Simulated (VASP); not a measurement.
# GaP (F-43m) in VASP: notebook, part 3 of 3

VASP 6.6.1.

## Step 6: Single point, PBE (22.12 Å³/atom)

This run uses another cell than the first one, of 22.12 Å³/atom.

INCAR

```
ALGO     = Normal         # electronic algorithm
EDIFF    = 1E-6           # SCF threshold, eV
ENCUT    = 500            # plane-wave cutoff, eV
GGA      = PE             # functional
GGA_COMPAT= False        
ISIF     = 2              # what is computed and relaxed
ISMEAR   = 0              # smearing method
LASPH    = True           # aspherical terms in the spheres
LCHARG   = False          # write CHGCAR
LREAL    = False          # projectors in reciprocal space
LWAVE    = False          # write WAVECAR
NBANDS   = 16             # bands
NELM     = 120            # most SCF steps
PREC     = Accurate       # precision mode
SIGMA    = 0.02           # smearing width, eV
```

KPOINTS

```
k-points
0
Gamma
  12 12 12
```

POSCAR

```
GaP
1.0
    0.0000000000      2.8070530913      2.8070530913
    2.8070530913      0.0000000000      2.8070530913
    2.8070530913      2.8070530913      0.0000000000
Ga P
1 1
Direct
    0.0000000000      0.0000000000      0.0000000000
    0.2500000000      0.2500000000      0.2500000000
```

Potentials or basis: VASP PAW PBE potentials, release 64 (Ga_d, P).

Command:

```console
$ cat potpaw_PBE.64/Ga_d/POTCAR potpaw_PBE.64/P/POTCAR > POTCAR
$ mpirun -np 1 vasp_std > vasp.out
```

OUTCAR:

```text
EDIFF = 1E-6
   ENCUT = 500
   GGA = PE
   ISIF = 2
   ISMEAR = 0
   LASPH = True
   LREAL = False
   NELM = 120
   PREC = Accurate

 ion  position               nearest neighbor table
   1  0.000  0.000  0.000-   2 2.43   2 2.43   2 2.43   2 2.43
   2  0.250  0.250  0.250-   1 2.43   1 2.43   1 2.43   1 2.43

  LATTYP: Found a face centered cubic cell.
 ALAT       =     5.6141061826

  Lattice vectors:

 A1 = (   0.0000000000,   2.8070530913,   2.8070530913)
 A2 = (   2.8070530913,   0.0000000000,   2.8070530913)
 A3 = (   2.8070530913,   2.8070530913,   0.0000000000)

Analysis of symmetry for initial positions (statically):
=====================================================================
 Subroutine PRICEL returns:
 Original cell was already a primitive cell.

 Routine SETGRP: Setting up the symmetry group for a
 face centered cubic supercell.

 Subroutine GETGRP returns: Found 24 space group operations
 (whereof 24 operations were pure point group operations)
 out of a pool of 48 trial point group operations.

The static configuration has the point symmetry T_d .

[... 158 lines left out ...]

  energy without entropy =       -9.09584875  energy(sigma->0) =       -9.09584875

 E-fermi :   3.9342     XC(G=0):  -9.4352

 val. band max:        3.7875851958   @ k =   0.0000   0.0000   0.0000
 cond. band min:       4.8951335682   @ k =   0.0000   0.0000   0.0000
 fundamental gap:      1.1075483724
 Fermi energy:         3.9341817947

 k-point     1 :       0.0000    0.0000    0.0000
  band No.  band energies     occupation
      1     -10.6390      2.00000
      2     -10.6390      2.00000
      3     -10.6390      2.00000
      4     -10.5636      2.00000
      5     -10.5636      2.00000
      6      -8.0721      2.00000
[... 433 lines left out ...]
      3     -10.6131      2.00000
      4     -10.5630      2.00000
      5     -10.5592      2.00000
      6      -6.0884      2.00000
[... 8 lines left out ...]
     15      13.9218      0.00000
     16      15.4162      0.00000

 [... further k-points ...]

------------------------ aborting loop because EDIFF is reached ----------------------------------------

  FORCE on cell =-STRESS in cart. coord.  units (eV):
  Direction    XX          YY          ZZ          XY          YZ          ZX
  --------------------------------------------------------------------------------------
  -------------------------------------------------------------------------------------
  Total       -1.0937100     -1.0937100     -1.0937100      0.0000000      0.0000000     -0.0000000
  in kB      -39.6123759    -39.6123759    -39.6123759      0.0000000      0.0000000     -0.0000000
  external PRESSURE =     -39.6123759 kB  Pullay stress =       0.0000000 kB

 VOLUME and BASIS-vectors are now :
 -----------------------------------------------------------------------------
  energy-cutoff  :      500.00
  volume of cell :       44.24
      direct lattice vectors                 reciprocal lattice vectors
     0.000000000  2.807053091  2.807053091    -0.178122744  0.178122744  0.178122744
     2.807053091  0.000000000  2.807053091     0.178122744 -0.178122744  0.178122744
     2.807053091  2.807053091  0.000000000     0.178122744  0.178122744 -0.178122744

 POSITION                                       TOTAL-FORCE (eV/Angst)
 -----------------------------------------------------------------------------------
      0.00000      0.00000      0.00000        -0.000000     -0.000000     -0.000000
      1.40353      1.40353      1.40353         0.000000      0.000000      0.000000
 -----------------------------------------------------------------------------------
    total drift:                               -0.000000     -0.000000     -0.000000

  FREE ENERGIE OF THE ION-ELECTRON SYSTEM (eV)
  ---------------------------------------------------
  free  energy   TOTEN  =        -9.0958487453 eV

  energy  without entropy=       -9.0958487453  energy(sigma->0) =       -9.09584875
```

It took 42 s on 1 thread of Intel Xeon 8259CL, shared host; peak memory 0.2 GiB.

Results:

* Free energy: -9.0958 eV
* Pressure: -4.0 GPa
* Band gap on the k mesh: 1.11 eV

Levels at points of the mesh, in eV from the valence-band top:
| k point | band 6 | band 7 | band 8 | band 9 | band 10 | band 11 | band 12 | band 13 |
| --- | --- | --- | --- | --- | --- | --- | --- | --- |
| (0.00, 0.00, 0.00) | -11.86 | 0.00 | 0.00 | 0.00 | 1.11 | 3.90 | 3.90 | 3.90 |
| (0.50, 0.00, 0.00) | -10.07 | -6.16 | -0.99 | -0.99 | 1.41 | 4.73 | 4.73 | 8.08 |
| (0.50, 0.50, 0.00) | -9.29 | -6.36 | -2.39 | -2.39 | 1.83 | 1.88 | 9.93 | 9.93 |

Caveat: the cell stands under tension. A k mesh can miss the band edges.

## Step 7: The runs side by side

| cell | gap on the mesh (eV) | pressure (GPa) |
| --- | --- | --- |
| a = 3.854 Å, angles 60.0°, 2 atoms | 1.59 | 2.4 |
| a = 3.893 Å, angles 60.0°, 2 atoms | 1.58 | -0.1 |
| a = 3.932 Å, angles 60.0°, 2 atoms | 1.34 | -2.2 |
| a = 3.970 Å, angles 60.0°, 2 atoms | 1.11 | -4.0 |

Alike in all rows: task single point; level PBE; potentials or basis VASP PAW PBE potentials, release 64 (Ga_d, P); no spin polarisation; k mesh 12 × 12 × 12; cutoff (eV) 500; smearing gaussian 0.02 eV.

Caveats: the cell stands under tension (at least some runs).

Total energies depend on the potentials used, so only differences within one code and one set of settings carry meaning.

## Step 8: How close it comes

Step 3. Measured gap of GaP: 2.34 eV (indirect; 10 K; quoted in “Stacking defects in GaP nanowires: Electronic structure and optical properties”, 2018, arxiv:1810.01194). This calculation gives 1.58 eV (-0.76 eV). Spin-orbit coupling on Ga is left out. The value is that of PBE on a finite k mesh, which can miss the band edges, without temperature or zero-point motion. Semilocal functionals fall short of measured gaps as a rule.

Step 4. Against the measured gap of GaP, 2.34 eV (indirect; 10 K; quoted in “Stacking defects in GaP nanowires: Electronic structure and optical properties”, 2018, arxiv:1810.01194), the calculated 1.58 eV is off by -0.76 eV. Spin-orbit coupling on Ga is left out. The value is that of PBE on a finite k mesh, which can miss the band edges, without temperature or zero-point motion. Semilocal functionals fall short of measured gaps as a rule.
